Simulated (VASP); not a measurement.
# Ta6Mo (Pm-3m) in VASP: single point with PBE

Aim: the single point of Ta6Mo with PBE.

Program: VASP 6.6.1. These are calculated values, not measurements. Logs are shortened: lines on timing, memory, paths and dates and some standing lists are left out, and cuts for length are marked.

### Step 1. The cell of the first run

It takes space group Pm-3m (No. 221, cubic). Conventional cell: a = 6.328 Å, b = 6.328 Å, c = 6.328 Å, α = 90.00°, β = 90.00°, γ = 90.00°. Ta (site symmetry 4mm) has 5 Ta at 2.55 to 2.67 Å within 3.4 Å.

The cell was generated, and may not be a known phase.

### Step 2. Single point, PBE

INCAR reads:

```
ALGO = Normal
EDIFF = 1E-6
ENCUT = 500
GGA = PE
GGA_COMPAT = False
ISIF = 2
ISMEAR = 0
LASPH = True
LCHARG = True
LELF = True
LREAL = False
LVHAR = True
LWAVE = False
NBANDS = 49
NELM = 120
PREC = Accurate
SIGMA = 0.2
```

KPOINTS reads:

```
k-points
0
Gamma
  3 3 3
```

POSCAR reads:

```
Ta6Mo
1.0
    6.3278300875      0.0000000000      0.0000000000
    0.0000000000      6.3278300875      0.0000000000
    0.0000000000      0.0000000000      6.3278300875
Ta Mo
6 1
Direct
    0.2018517300      0.5000000000      0.5000000000
    0.5000000000      0.2018517300      0.5000000000
    0.7981482700      0.5000000000      0.5000000000
    0.5000000000      0.7981482700      0.5000000000
    0.5000000000      0.5000000000      0.2018517300
    0.5000000000      0.5000000000      0.7981482700
    0.0000000000      0.0000000000      0.0000000000
```

Potentials or basis: VASP PAW PBE potentials, release 64 (Ta_pv, Mo_sv).

Started as:

```
> cat potpaw_PBE.64/Ta_pv/POTCAR potpaw_PBE.64/Mo_sv/POTCAR > POTCAR
> mpirun -np 1 vasp_std > vasp.out
```

OUTCAR:

```text
EDIFF = 1E-6
   ENCUT = 500
   GGA = PE
   ISIF = 2
   ISMEAR = 0
   LASPH = True
   LREAL = False
   NELM = 120
   PREC = Accurate

 ion  position               nearest neighbor table
   1  0.202  0.500  0.500-   3 2.55   2 2.67   4 2.67   5 2.67   6 2.67
   2  0.500  0.202  0.500-   4 2.55   3 2.67   1 2.67   5 2.67   6 2.67
   3  0.798  0.500  0.500-   1 2.55   2 2.67   4 2.67   5 2.67   6 2.67
   4  0.500  0.798  0.500-   2 2.55   1 2.67   3 2.67   5 2.67   6 2.67
   5  0.500  0.500  0.202-   6 2.55   2 2.67   3 2.67   4 2.67   1 2.67
   6  0.500  0.500  0.798-   5 2.55   2 2.67   3 2.67   4 2.67   1 2.67
   7  0.000  0.000  0.000-

  LATTYP: Found a simple cubic cell.
 ALAT       =     6.3278300875

  Lattice vectors:

 A1 = (   6.3278300875,   0.0000000000,   0.0000000000)
 A2 = (   0.0000000000,   6.3278300875,   0.0000000000)
 A3 = (   0.0000000000,   0.0000000000,   6.3278300875)

Analysis of symmetry for initial positions (statically):
=====================================================================
 Subroutine PRICEL returns:
 Original cell was already a primitive cell.

 Routine SETGRP: Setting up the symmetry group for a
 simple cubic supercell.

 Subroutine GETGRP returns: Found 48 space group operations
 (whereof 48 operations were pure point group operations)
 out of a pool of 48 trial point group operations.

The static configuration has the point symmetry O_h .

Analysis of symmetry for dynamics (positions and initial velocities):
=====================================================================
 Subroutine PRICEL returns:
 Original cell was already a primitive cell.

 Routine SETGRP: Setting up the symmetry group for a
 simple cubic supercell.

 Subroutine GETGRP returns: Found 48 space group operations
 (whereof 48 operations were pure point group operations)
 out of a pool of 48 trial point group operations.

The dynamic configuration has the point symmetry O_h .

 Subroutine INISYM returns: Found 48 space group operations
 (whereof 48 operations are pure point group operations),
 and found     1 'primitive' translations

----------------------------------------------------------------------------------------

                                     Primitive cell

  volume of cell :     253.3754
[... 78 lines left out ...]
   EDIFF  = 0.1E-05   stopping-criterion for ELM
   LREAL  =      F    real-space projection
   EDIFFG = 0.1E-04   stopping-criterion for IOM
   NSW    =      0    number of steps for IOM
   IBRION =     -1    ionic relax: 0-MD 1-quasi-New 2-CG
   NFREE  =      0    steps in history (QN), initial steepest desc. (CG)
   ISIF   =      2    stress and relaxation
   ISYM   =      2    0-nonsym 1-usesym 2-fastsym
   POTIM  = 0.5000    time-step for ionic-motion
   TEBEG  =    0.0;   TEEND  =   0.0 temperature during run
   PSTRESS=    0.0 pullay stress
   NELECT =      80.0000    total number of electrons
   NUPDOWN=      -1.0000    fix difference up-down
   EMIN   =  10.00;   EMAX   =-10.00  energy-range for DOS
   EFERMI =   0.00;   METHOD = LEGACY
   ISMEAR =     0;   SIGMA  =   0.20  broadening in eV -4-tet -1-fermi 0-gaus
   EFERMI_NEDOS =   21; number of points for ismear=-14 and -15
   IALGO  =     38    algorithm
   IMIX   =      4    mixing-type and parameters
     AMIX     =   0.40;   BMIX     =  1.00
     AMIX_MAG =   1.60;   BMIX_MAG =  1.00
  volume/ion in A,a.u.               =      36.20       244.27
  Fermi-wavevector in a.u.,A,eV,Ry     =   1.114765  2.106601 16.907976  1.242701
  Thomas-Fermi vector in A             =   2.251363
   LORBIT       =      0    0 simple, 1 ext, 2 COOP (PROOUT), +10 PAW based schemes
   GGA     = PE    functional components
   LHFCALC =     F    Hartree Fock is set to
   AEXX    =    0.0000 exact exchange contribution
   IVDW    =     0    specifies the selected vdW correction
   LEPSILON=     F    determine dielectric tensor
   LRPA    =     F    only Hartree local field effects (RPA)
 non-spin polarized calculation
 Gauss-broadening in eV      SIGMA  =   0.20
  energy-cutoff  :      500.00
  volume of cell :      253.38
 maximum number of plane-waves:      6451
 NGX is ok and might be reduce to    48

 number of electron      79.9999995 magnetization

 Free energy of the ion-electron system (eV)
  ---------------------------------------------------
  ext. energy  EPLUGINS =         0.00000000
  ---------------------------------------------------
  free energy    TOTEN  =       -57.84793010 eV

  energy without entropy =      -57.27808667  energy(sigma->0) =      -57.56300839

 E-fermi :   1.1250     XC(G=0):  -8.7301

 val. band max:        1.1123359382   @ k =   0.0000   0.0000   0.0000
 cond. band min:       1.1280896409   @ k =   0.0000   0.0000   0.0000
 fundamental gap:      0.0157537027
 Fermi energy:         1.1249725328

 k-point     1 :       0.0000    0.0000    0.0000
  band No.  band energies     occupation
      1     -59.9916      2.00000
      2     -34.4130      2.00000
      3     -34.0483      2.00000
      4     -34.0483      2.00000
      5     -34.0483      2.00000
      6     -33.4265      2.00000
[... 197 lines left out ...]
     48       1.9781      0.00000
     49       1.9804      0.00000

------------------------ aborting loop because EDIFF is reached ----------------------------------------

  FORCE on cell =-STRESS in cart. coord.  units (eV):
  Direction    XX          YY          ZZ          XY          YZ          ZX
  --------------------------------------------------------------------------------------
  -------------------------------------------------------------------------------------
  Total        0.5003983      0.5003983      0.5003983      0.0000000      0.0000000     -0.0000000
  in kB        3.1641856      3.1641856      3.1641856      0.0000000      0.0000000     -0.0000000
  external PRESSURE =       3.1641856 kB  Pullay stress =       0.0000000 kB

 VOLUME and BASIS-vectors are now :
 -----------------------------------------------------------------------------
  energy-cutoff  :      500.00
  volume of cell :      253.38
      direct lattice vectors                 reciprocal lattice vectors
     6.327830087  0.000000000  0.000000000     0.158032056  0.000000000  0.000000000
     0.000000000  6.327830087  0.000000000     0.000000000  0.158032056  0.000000000
     0.000000000  0.000000000  6.327830087     0.000000000  0.000000000  0.158032056

 POSITION                                       TOTAL-FORCE (eV/Angst)
 -----------------------------------------------------------------------------------
      1.27728      3.16392      3.16392         0.045096     -0.000000     -0.000000
      3.16392      1.27728      3.16392        -0.000000      0.045096      0.000000
      5.05055      3.16392      3.16392        -0.045096      0.000000      0.000000
      3.16392      5.05055      3.16392         0.000000     -0.045096      0.000000
      3.16392      3.16392      1.27728        -0.000000     -0.000000      0.045096
      3.16392      3.16392      5.05055         0.000000     -0.000000     -0.045096
      0.00000      0.00000      0.00000        -0.000000      0.000000      0.000000
 -----------------------------------------------------------------------------------
    total drift:                                0.000000      0.000000     -0.000000

  FREE ENERGIE OF THE ION-ELECTRON SYSTEM (eV)
  ---------------------------------------------------
  free  energy   TOTEN  =       -57.8479301005 eV

  energy  without entropy=      -57.2780866709  energy(sigma->0) =      -57.56300839
```

Run time: 97 s. Hardware: 1 thread of Intel Xeon 8481C, shared host; peak memory 0.34 GiB.

Results:

| Quantity | Value |
| --- | --- |
| Free energy | -57.8479 eV |
| Pressure | 0.3 GPa |
| Largest force | 0.045 eV/Å |
| Band gap on the k mesh | zero (bands 40 and 41 overlap by 0.06 eV) |

Forces in eV/Å, atoms in the order of the input:
```
Ta   0.045  0.000  0.000
Ta   0.000  0.045  0.000
Ta  -0.045  0.000  0.000
Ta   0.000 -0.045  0.000
Ta   0.000  0.000  0.045
Ta   0.000  0.000 -0.045
Mo   0.000  0.000  0.000
```

Caveat: spin-orbit coupling is left out, which moves the levels of the heavy elements.
